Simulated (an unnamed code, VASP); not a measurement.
## One calculation of Mg7VO8, two programs

The input INCAR:

```
  PREC = Accurate
  ENCUT = 520
  EDIFF = 1E-7
  ISMEAR = 0
  SIGMA = 0.05
  LREAL = Auto
  LASPH = True
  NELM = 150
  ALGO = Normal
  ISIF = 2
  LWAVE = False
  LCHARG = False
  ISPIN = 2
  MAGMOM = 0.87 0 0 0 0 0 0 0.01 0 0.03 0 0 0 0 0.03 0
  LORBIT = 11
  LMAXMIX = 4
  LDAU = True
  LDAUTYPE = 2
  LDAUL = 2 -1 -1
  LDAUU = 3 0 0
  LDAUJ = 0 0 0
  LDAUPRINT = 1
  GGA = PS
  NBANDS = 56
```

File KPOINTS:

```
Automatic mesh
0
Gamma
  4 4 4
```

Contents of POSCAR:

```
Mg7VO8
1.0
    0.0000000000      4.2136000000      4.2136000000
    4.2136000000      0.0000000000      4.2136000000
    4.2136000000      4.2136000000      0.0000000000
V Mg O
1 7 8
Direct
    0.0000000000      1.0000000000      1.0000000000
    0.0000000000      0.0000000000      0.5000000000
    0.0000000000      0.5000000000      0.0000000000
    0.0000000000      0.5000000000      0.5000000000
    0.5000000000      0.0000000000      0.0000000000
    0.5000000000      0.0000000000      0.5000000000
    0.5000000000      0.5000000000      0.0000000000
    0.5000000000      0.5000000000      0.5000000000
    0.2500000000      0.2500000000      0.2500000000
    0.2535382166      0.2535382166      0.7464617834
    0.2535382166      0.7464617834      0.2535382166
    0.2535382166      0.7464617834      0.7464617834
    0.7464617834      0.2535382166      0.2535382166
    0.7464617834      0.2535382166      0.7464617834
    0.7464617834      0.7464617834      0.2535382166
    0.7500000000      0.7500000000      0.7500000000
```

Input for the unnamed code:

```yaml
crystal:
  lattice:
    - [0.0, 4.2136, 4.2136]
    - [4.2136, 0.0, 4.2136]
    - [4.2136, 4.2136, 0.0]
  atoms:
    - { symbol: V, position: [0.0, 1.0, 1.0], spin: 1.0 }
    - { symbol: Mg, position: [0.0, 0.0, 0.5] }
    - { symbol: Mg, position: [0.0, 0.5, 0.0] }
    - { symbol: Mg, position: [0.0, 0.5, 0.5] }
    - { symbol: Mg, position: [0.5, 0.0, 0.0] }
    - { symbol: Mg, position: [0.5, 0.0, 0.5] }
    - { symbol: Mg, position: [0.5, 0.5, 0.0] }
    - { symbol: Mg, position: [0.5, 0.5, 0.5] }
    - { symbol: O, position: [0.25, 0.25, 0.25] }
    - { symbol: O, position: [0.2535382166, 0.2535382166, 0.7464617834] }
    - { symbol: O, position: [0.2535382166, 0.7464617834, 0.2535382166] }
    - { symbol: O, position: [0.2535382166, 0.7464617834, 0.7464617834] }
    - { symbol: O, position: [0.7464617834, 0.2535382166, 0.2535382166] }
    - { symbol: O, position: [0.7464617834, 0.2535382166, 0.7464617834] }
    - { symbol: O, position: [0.7464617834, 0.7464617834, 0.2535382166] }
    - { symbol: O, position: [0.75, 0.75, 0.75] }
basis:
  ecutwfc: 420
  ecutrho_ratio: 4
kpoints:
  mp_grid: { grid: [4, 4, 4] }
hamiltonian:
  xc: pbesol
  hubbard:
    sites:
      - { site: 0, l: d, u_eff: 3.0, starting_ns: [{ spin: up, occupation_matrix: s0up }, { spin: down, occupation_matrix: s0down }] }
    occupation_matrices:
      s0up:
        matrix:
          - [0.97, 0.0, 0.0, 0.0, 0.0]
          - [0.0, 0.02, 0.0, 0.0, 0.0]
          - [0.0, 0.0, 0.02, 0.0, 0.0]
          - [0.0, 0.0, 0.0, 0.02, 0.0]
          - [0.0, 0.0, 0.0, 0.0, 0.97]
      s0down:
        matrix:
          - [0.02, 0.0, 0.0, 0.0, 0.0]
          - [0.0, 0.02, 0.0, 0.0, 0.0]
          - [0.0, 0.0, 0.02, 0.0, 0.0]
          - [0.0, 0.0, 0.0, 0.02, 0.0]
          - [0.0, 0.0, 0.0, 0.0, 0.97]
    ns_hold: { iters: 12 }
scf:
  occupations: { method: gaussian, width: 0.05 }
  lower_state_search: "off"
  max_iter: 150
output:
  forces: true
  stress: true
  eigenvalues: true
  populations: true
  hubbard: { sites: [{ site: 0, l: d }] }
magnetization:
  spin_polarized: true
```

Alike in both runs: task single point; functional PBEsol; k mesh 4 × 4 × 4; occupations gaussian, width 0.05 eV; collinear spin; Hubbard terms V d U = 3.0 eV.

|  | VASP | unnamed code |
| --- | --- | --- |
| version | VASP 6.6.1 | unnamed code |
| potentials or method | VASP PAW PBE potentials, release 64 (V_sv, Mg, O) | scalar-relativistic, plane waves, PAW |
| plane-wave cutoff (eV) | 520 | 420 |
| valence electrons in the cell | 75 | 131 |

```tsv
	VASP	unnamed code	unnamed code less VASP
gap on the k mesh at the Fermi level (eV)	1.73	0.11	-1.622
least direct gap on the mesh (eV)	2.20	0.11	-2.089
pressure (GPa)	1.9	5.1	+3.21
traceless stress, the component that is largest in VASP (GPa)	0.00	1.20	+1.202
rms of the force components (eV/Å)	0.027	0.139	+0.1119
net moment per atom (μB)	0.19	0.06	-0.125
size of the moment on the site where the two differ most (μB)	2.63	0.79	-1.844
```

The net moments are unlike, so the other rows may belong to different states. VASP's potentials were made for PBE, not for PBEsol. Site moments also hang on the region over which each program counts them. The programs project onto different local orbitals, so the same U acts differently, and such runs can settle in different states. Atom by atom the forces differ by 0.112 eV/Å (rms over components). VASP's potentials hold 75 valence electrons a cell and the unnamed code's 131, so a difference there can come from the potentials and not from the codes. The unnamed code's warnings: symmetry narrowed by occupation matrices.

Cost of the runs:

|  | unnamed code | VASP |
| --- | --- | --- |
| wall time | 32 s | not given |
| run on | 4 threads | 1 core |
| processor | Arm Neoverse N1 | Intel Xeon 8259CL |
| launch command | `dft run input.yaml --threads 4 --pin off --max-ram 8192MiB --backend cpu --events-out ev --progress --plain --runs-dir out` | `mpirun -np 1 vasp_std > vasp.out` |

Each time is that of a single run on a shared host, so it is rough. A run may also have computed things that aren't shown. The unnamed code was a development build.
